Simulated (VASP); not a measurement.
# BAs in VASP: single point with PBEsol+D3(BJ)

Aim: the single point of BAs with PBEsol+D3(BJ).

Everything below comes from runs of VASP 6.6.1. Logs are shortened: lines on timing, memory, paths and dates and some standing lists are left out, and cuts for length are marked.

## Step 1: The cell of the first run

The cell holds a slab with vacuum, 2 atoms: a = 3.450 Å, b = 3.450 Å, c = 21.840 Å, α = 90.00°, β = 90.00°, γ = 120.00°.

## Step 2: Single point, PBEsol+D3(BJ)

INCAR

```
  PREC = Accurate
  ENCUT = 420
  EDIFF = 1E-6
  ISMEAR = 0
  SIGMA = 0.04
  LREAL = False
  LASPH = True
  NELM = 120
  ALGO = Normal
  ISIF = 2
  LWAVE = False
  LCHARG = False
  LDIPOL = True
  IDIPOL = 3
  DIPOL = 0.5 0.5 0.659
  GGA = PS
  IVDW = 12
  NBANDS = 11
  GGA_COMPAT = False
  NELMDL = -8
```

KPOINTS

```
Automatic mesh
0
Gamma
  12 12 1
```

POSCAR

```
BAs
1.0
    3.4500128962      0.0000000000      0.0000000000
   -1.7250064481      2.9877988115      0.0000000000
    0.0000000000      0.0000000000     21.8400000000
B As
1 1
Direct
    0.3333333333      0.6666666667      0.6601496101
    0.0000000000      0.0000000000      0.6574007159
```

Potentials or basis: VASP PAW PBE potentials, release 64 (B, As).

Launch:

```console
> cat potpaw_PBE.64/B/POTCAR potpaw_PBE.64/As/POTCAR > POTCAR
> mpirun -np 1 vasp_std > vasp.out
```

OUTCAR:

```text
PREC = Accurate
   ENCUT = 420
   EDIFF = 1E-6
   ISMEAR = 0
   LREAL = False
   LASPH = True
   NELM = 120
   ISIF = 2
   GGA = PS
   IVDW = 12
   NELMDL = -8
 IVDW          = 12

 ion  position               nearest neighbor table
   1  0.333  0.667  0.660-   2 1.99   2 1.99   2 1.99
   2  0.000  0.000  0.657-   1 1.99   1 1.99   1 1.99

  LATTYP: Found a hexagonal cell.
 ALAT       =     3.4500128962
 C/A-ratio  =     6.3304111193

  Lattice vectors:

 A1 = (   3.4500128962,   0.0000000000,   0.0000000000)
 A2 = (  -1.7250064481,   2.9877988115,   0.0000000000)
 A3 = (   0.0000000000,   0.0000000000,  21.8400000000)

Analysis of symmetry for initial positions (statically):
=====================================================================
 Subroutine PRICEL returns:
 Original cell was already a primitive cell.

 Routine SETGRP: Setting up the symmetry group for a
 hexagonal supercell.

 Subroutine GETGRP returns: Found  6 space group operations
 (whereof  6 operations were pure point group operations)
 out of a pool of 24 trial point group operations.

The static configuration has the point symmetry C_3v.

Analysis of symmetry for dynamics (positions and initial velocities):
=====================================================================
 Subroutine PRICEL returns:
 Original cell was already a primitive cell.

 Routine SETGRP: Setting up the symmetry group for a
 hexagonal supercell.

 Subroutine GETGRP returns: Found  6 space group operations
 (whereof  6 operations were pure point group operations)
 out of a pool of 24 trial point group operations.

The dynamic configuration has the point symmetry C_3v.

 Subroutine INISYM returns: Found  6 space group operations
 (whereof  6 operations are pure point group operations),
 and found     1 'primitive' translations

----------------------------------------------------------------------------------------

                                     Primitive cell

  volume of cell :     225.1255

  direct lattice vectors                    reciprocal lattice vectors
     3.450012896  0.000000000  0.000000000     0.289853989  0.167347279  0.000000000
    -1.725006448  2.987798811  0.000000000     0.000000000  0.334694557  0.000000000
     0.000000000  0.000000000 21.840000000     0.000000000  0.000000000  0.045787546

  length of vectors
     3.450012896  3.450012896 21.840000000     0.334694557  0.334694557  0.045787546

  position of ions in fractional coordinates (direct lattice)
     0.333333333  0.666666667  0.660149610
     0.000000000  0.000000000  0.657400716

  ion indices of the primitive-cell ions
   primitive index   ion index
                 1           1
                 2           2

----------------------------------------------------------------------------------------

 KPOINTS: Automatic mesh

Automatic generation of k-mesh.
 Grid dimensions read from file:
 generate k-points for:   12   12    1

 Generating k-lattice:

  Cartesian coordinates                     Fractional coordinates (reciprocal lattice)
     0.024154499  0.013945607  0.000000000     0.083333333  0.000000000  0.000000000
     0.000000000  0.027891213  0.000000000     0.000000000  0.083333333  0.000000000
     0.000000000  0.000000000  0.045787546     0.000000000  0.000000000  1.000000000

  Length of vectors
     0.027891213  0.027891213  0.045787546

  Shift w.r.t. Gamma in fractional coordinates (k-lattice)
     0.000000000  0.000000000  0.000000000

 Subroutine IBZKPT returns following result:
 ===========================================

 Found     19 irreducible k-points:

 Following reciprocal coordinates:
            Coordinates               Weight
  0.000000  0.000000  0.000000      1.000000
  0.083333 -0.000000  0.000000      6.000000
  0.166667 -0.000000  0.000000      6.000000
  0.250000 -0.000000  0.000000      6.000000
  0.333333 -0.000000  0.000000      6.000000
  0.416667 -0.000000  0.000000      6.000000
[... 11 lines left out ...]
  0.333333  0.250000  0.000000     12.000000
  0.333333  0.333333  0.000000      2.000000
   k-points           NKPTS =     19   k-points in BZ     NKDIM =     19   number of bands    NBANDS=     11
   number of dos      NEDOS =    301   number of ions     NIONS =      2
   total plane-waves  NPLWV =  86400
   dimension x,y,z NGX =    24 NGY =   24 NGZ =  150
   dimension x,y,z NGXF=    48 NGYF=   48 NGZF=  300
   ions per type =               1   1
   NGX,Y,Z   is equivalent  to a cutoff of  11.56, 11.56, 11.42 a.u.
   NGXF,Y,Z  is equivalent  to a cutoff of  23.13, 23.13, 22.84 a.u.
 SYSTEM =  unknown system
   PREC   = accura    normal or accurate (medium, high low for compatibility)
   ISTART =      0    job   : 0-new  1-cont  2-samecut
   ICHARG =      2    charge: 1-file 2-atom 10-const
   ISPIN  =      1    spin polarized calculation?
   LNONCOLLINEAR =      F non collinear calculations
   LSORBIT =      F    spin-orbit coupling
   LASPH  =      T    aspherical Exc in radial PAW
   ENCUT  =  420.0 eV  30.87 Ry    5.56 a.u.   5.77  5.77 36.50*2*pi/ulx,y,z
   NELM   =    120;   NELMIN=  2; NELMDL= -8     # of ELM steps
   EDIFF  = 0.1E-05   stopping-criterion for ELM
   LREAL  =      F    real-space projection
   EDIFFG = 0.1E-04   stopping-criterion for IOM
   NSW    =      0    number of steps for IOM
   IBRION =     -1    ionic relax: 0-MD 1-quasi-New 2-CG
   NFREE  =      0    steps in history (QN), initial steepest desc. (CG)
   ISIF   =      2    stress and relaxation
   ISYM   =      2    0-nonsym 1-usesym 2-fastsym
   POTIM  = 0.5000    time-step for ionic-motion
   TEBEG  =    0.0;   TEEND  =   0.0 temperature during run
   PSTRESS=    0.0 pullay stress
   NELECT =       8.0000    total number of electrons
   NUPDOWN=      -1.0000    fix difference up-down
   EMIN   =  10.00;   EMAX   =-10.00  energy-range for DOS
   EFERMI =   0.00;   METHOD = LEGACY
   ISMEAR =     0;   SIGMA  =   0.04  broadening in eV -4-tet -1-fermi 0-gaus
   EFERMI_NEDOS =   21; number of points for ismear=-14 and -15
   IALGO  =     38    algorithm
   IMIX   =      4    mixing-type and parameters
     AMIX     =   0.40;   BMIX     =  1.00
     AMIX_MAG =   1.60;   BMIX_MAG =  1.00
  volume/ion in A,a.u.               =     112.56       759.61
  Fermi-wavevector in a.u.,A,eV,Ry     =   0.538224  1.017096  3.941408  0.289685
  Thomas-Fermi vector in A             =   1.564356
   LORBIT       =      0    0 simple, 1 ext, 2 COOP (PROOUT), +10 PAW based schemes
   GGA     = PS    functional components
   LHFCALC =     F    Hartree Fock is set to
   AEXX    =    0.0000 exact exchange contribution
   IVDW    =    12    specifies the selected vdW correction
   LEPSILON=     F    determine dielectric tensor
   LRPA    =     F    only Hartree local field effects (RPA)
 non-spin polarized calculation
 Gauss-broadening in eV      SIGMA  =   0.04
  energy-cutoff  :      420.00
  volume of cell :      225.13
 maximum number of plane-waves:      4425
 NGX is ok and might be reduce to    24
   NGX = 11   NGY = 11   NGZ = 73

 dipolmoment           0.000000      0.000000     -0.000001 electrons x Angstroem

 number of electron       7.9999999 magnetization

 dipolmoment           0.000000      0.000000      0.002351 electrons x Angstroem

 Free energy of the ion-electron system (eV)
  ---------------------------------------------------
  ext. energy  EPLUGINS =         0.00000000
  ---------------------------------------------------
  free energy    TOTEN  =       -11.19388955 eV

  energy without entropy =      -11.19388955  energy(sigma->0) =      -11.19388955

 E-fermi :  -3.5707     XC(G=0):  -1.9562

 val. band max:       -3.7592834699   @ k =   0.3333   0.3333   0.0000
 cond. band min:      -2.9672322783   @ k =   0.3333   0.3333   0.0000
 fundamental gap:      0.7920511915
 Fermi energy:        -3.5706757340

 k-point     1 :       0.0000    0.0000    0.0000
  band No.  band energies     occupation
      1     -17.2676      2.00000
      2      -7.4533      2.00000
      3      -5.2944      2.00000
      4      -5.2944      2.00000
      5      -0.6499      0.00000
      6       0.1093      0.00000
      7       0.8422      0.00000
      8       0.8422      0.00000
      9       1.1272      0.00000
     10       1.4094      0.00000
     11       2.2003      0.00000

 k-point     2 :       0.0833   -0.0000    0.0000
  band No.  band energies     occupation
      1     -17.1761      2.00000
      2      -7.3498      2.00000
      3      -5.9355      2.00000
      4      -5.4921      2.00000
      5      -0.3645      0.00000
      6       0.2186      0.00000
      7       1.0062      0.00000
      8       1.2395      0.00000
      9       1.2406      0.00000
     10       1.5265      0.00000
     11       2.3029      0.00000

 k-point     3 :       0.1667   -0.0000    0.0000
  band No.  band energies     occupation
      1     -16.9055      2.00000
      2      -7.2926      2.00000
      3      -7.0406      2.00000
      4      -5.9517      2.00000
      5      -0.4493      0.00000
      6       0.5391      0.00000
      7       1.5547      0.00000
      8       1.8525      0.00000
      9       2.0016      0.00000
     10       2.1056      0.00000
     11       2.2958      0.00000

 k-point     4 :       0.2500   -0.0000    0.0000
  band No.  band energies     occupation
      1     -16.4693      2.00000
      2      -8.7848      2.00000
      3      -6.5410      2.00000
      4      -6.4586      2.00000
      5      -0.8470      0.00000
      6       0.6817      0.00000
      7       1.1855      0.00000
      8       2.1724      0.00000
      9       2.4590      0.00000
     10       3.2520      0.00000
     11       3.3776      0.00000

 k-point     5 :       0.3333   -0.0000    0.0000
  band No.  band energies     occupation
      1     -15.9050      2.00000
      2     -10.1745      2.00000
      3      -6.8795      2.00000
      4      -5.8767      2.00000
      5      -1.2134      0.00000
      6      -0.5746      0.00000
      7       1.9063      0.00000
      8       2.9485      0.00000
      9       3.2738      0.00000
     10       4.0301      0.00000
     11       4.2835      0.00000
[... 141 lines left out ...]
 k-point    16 :       0.4167    0.1667    0.0000
  band No.  band energies     occupation
      1     -14.8437      2.00000
      2     -11.5920      2.00000
      3      -8.4756      2.00000
      4      -4.4135      2.00000
      5      -2.4499      0.00000
      6       0.3649      0.00000
      7       3.4879      0.00000
      8       3.9322      0.00000
      9       4.6606      0.00000
     10       5.6012      0.00000
     11       5.8459      0.00000

 k-point    17 :       0.2500    0.2500    0.0000
  band No.  band energies     occupation
      1     -15.1438      2.00000
      2     -10.9225      2.00000
      3      -8.7503      2.00000
      4      -4.8916      2.00000
      5      -1.7537      0.00000
      6       1.6068      0.00000
      7       2.9442      0.00000
      8       3.2231      0.00000
      9       3.3762      0.00000
     10       4.5123      0.00000
     11       4.5633      0.00000

 k-point    18 :       0.3333    0.2500    0.0000
  band No.  band energies     occupation
      1     -14.7334      2.00000
      2     -11.4125      2.00000
      3      -9.1706      2.00000
      4      -4.2019      2.00000
      5      -2.5423      0.00000
      6       1.8472      0.00000
      7       2.8720      0.00000
      8       3.8917      0.00000
      9       4.5574      0.00000
     10       5.5342      0.00000
     11       5.7165      0.00000

 k-point    19 :       0.3333    0.3333    0.0000
  band No.  band energies     occupation
      1     -14.5713      2.00000
      2     -11.4725      2.00000
      3      -9.5097      2.00000
      4      -3.7593      2.00000
      5      -2.9672      0.00000
      6       2.5463      0.00000
      7       2.5910      0.00000
      8       4.4953      0.00000
      9       5.0058      0.00000
     10       5.6205      0.00000
     11       5.8642      0.00000

------------------------ aborting loop because EDIFF is reached ----------------------------------------

 vacuum level on the upper side and lower side of the slab       (xc-potential included)         0.012        -0.028

 Edisp (eV)   -0.17329

 E8    (eV) :    -0.1108

  FORCE on cell =-STRESS in cart. coord.  units (eV):
  Direction    XX          YY          ZZ          XY          YZ          ZX
  --------------------------------------------------------------------------------------
  -------------------------------------------------------------------------------------
  Total      -2.41336    -2.41336    -0.01241     0.00000    -0.00000     0.00000
  in kB     -17.17542   -17.17542    -0.08830     0.00000    -0.00000     0.00000
  external pressure =      -11.48 kB  Pullay stress =        0.00 kB

 VOLUME and BASIS-vectors are now :
 -----------------------------------------------------------------------------
  energy-cutoff  :      420.00
  volume of cell :      225.13
      direct lattice vectors                 reciprocal lattice vectors
     3.450012896  0.000000000  0.000000000     0.289853989  0.167347279  0.000000000
    -1.725006448  2.987798811  0.000000000     0.000000000  0.334694557  0.000000000
     0.000000000  0.000000000 21.840000000     0.000000000  0.000000000  0.045787546

 POSITION                                       TOTAL-FORCE (eV/Angst)
 -----------------------------------------------------------------------------------
     -0.00000      1.99187     14.41767         0.000000      0.000000     -0.091426
      0.00000      0.00000     14.35763        -0.000000      0.000000      0.091426
 -----------------------------------------------------------------------------------
    total drift:                               -0.000001      0.000000     -0.000022

  FREE ENERGIE OF THE ION-ELECTRON SYSTEM (eV)
  ---------------------------------------------------
  free  energy   TOTEN  =       -11.3671786631 eV

  energy  without entropy=      -11.3671786631  energy(sigma->0) =      -11.36717866

 vacuum level on the upper side and lower side of the slab         1.323         1.282
```

It took 64 s on 1 thread of AMD EPYC 7R43 (Zen 3), shared host; peak memory 0.25 GiB.

Results:

```
Free energy                : -11.3672 eV
Largest force              : 0.091 eV/Å
Band gap on the k mesh     : 0.79 eV
Dispersion energy per atom : -0.087 eV
```

Forces on the atoms (eV/Å):
```
B    0.000  0.000 -0.091
As   0.000  0.000  0.091
```

Caveat: the PAW data sets were made with another functional, which shifts forces and pressure a little.
